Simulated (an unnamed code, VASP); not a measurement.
**ZrSi15C15: VASP beside the unnamed code**

```xyz
31
Lattice="6.1879 0.0000 0.0000 -3.0940 5.3589 0.0000 0.0000 0.0000 10.1288" Properties=species:S:1:pos:R:3 pbc="T T T"
Si    1.5215    0.8835    9.5146
Si   -0.0248   -0.0523    7.0268
Si   -0.0094    0.0082    1.8828
Si   -0.0231    3.5587    9.5146
Si   -1.5710    4.4541    4.4342
Si   -1.6066    2.6875    7.0268
Si   -1.5465    2.6706    1.8828
Si    4.6176    0.8819    9.5066
Si    3.4655    1.5854    4.3181
Si    3.0446   -0.0262    6.9968
Si    3.0702   -0.0115    1.8927
Si    3.0632    3.5571    9.5182
Si    1.5568    4.8912    4.3181
Si    1.5091    2.6599    6.9861
Si    1.5352    2.6749    1.8960
Zr    0.0766    1.8328    4.5855
C     1.5104    0.8653    7.6091
C     0.0065    1.7923    2.3730
C    -0.0291   -0.0182   -0.0222
C    -0.0444    3.5583    7.6091
C    -1.5718    4.4537    2.5176
C    -1.6810    2.7893    5.1484
C    -1.5792    2.6668   -0.0222
C     4.6062    0.8753    7.5635
C     3.0838    1.7764    2.5001
C     3.0085   -0.0470    5.0941
C     3.0771   -0.0075   -0.0132
C     3.0412    3.5444    7.6306
C     1.5314    4.4652    2.5001
C     0.0262   -0.1676    5.1484
C     1.5327    2.6735   -0.0070
```

Alike in both runs: functional PBE; k mesh 1 × 1 × 1; occupations fermi-dirac, width 0.01 eV; no spin polarisation.

The unnamed code relaxed the structure, and its values are those at the end. VASP's run is a single point on that final structure, the one shown.

|  | VASP | unnamed code |
| --- | --- | --- |
| version | VASP 6.6.1 | unnamed code |
| potentials or method | VASP PAW PBE potentials, release 64 (Si, Zr_sv, C), cutoff 520 eV | plane-wave PAW DFT |
| valence electrons in the cell | 132 | 132 |

VASP gave:

```
rms of the force components (eV/Å) : 0.006
```

Q: Which values does the unnamed code return?

A: rms of the force components (eV/Å): 0.003.

Time and hardware:

|  | VASP | unnamed code |
| --- | --- | --- |
| wall time | not given | 22 s |
| run on | 1 core | 8 threads |
| processor | Intel Xeon 8259CL | Arm Neoverse V1 |
| launch command | `mpirun -np 1 vasp_gam > vasp.out` | `dft run input.yaml --threads 8 --pin off --max-ram 19783MiB --backend cpu --events-out ev --progress --plain --runs-dir out` |

Each time is that of a single run on a host shared with other jobs, which can slow it. The unnamed code's time covers its whole relaxation, of 18 steps. The unnamed code was a development build. These times show the scale of the cost.
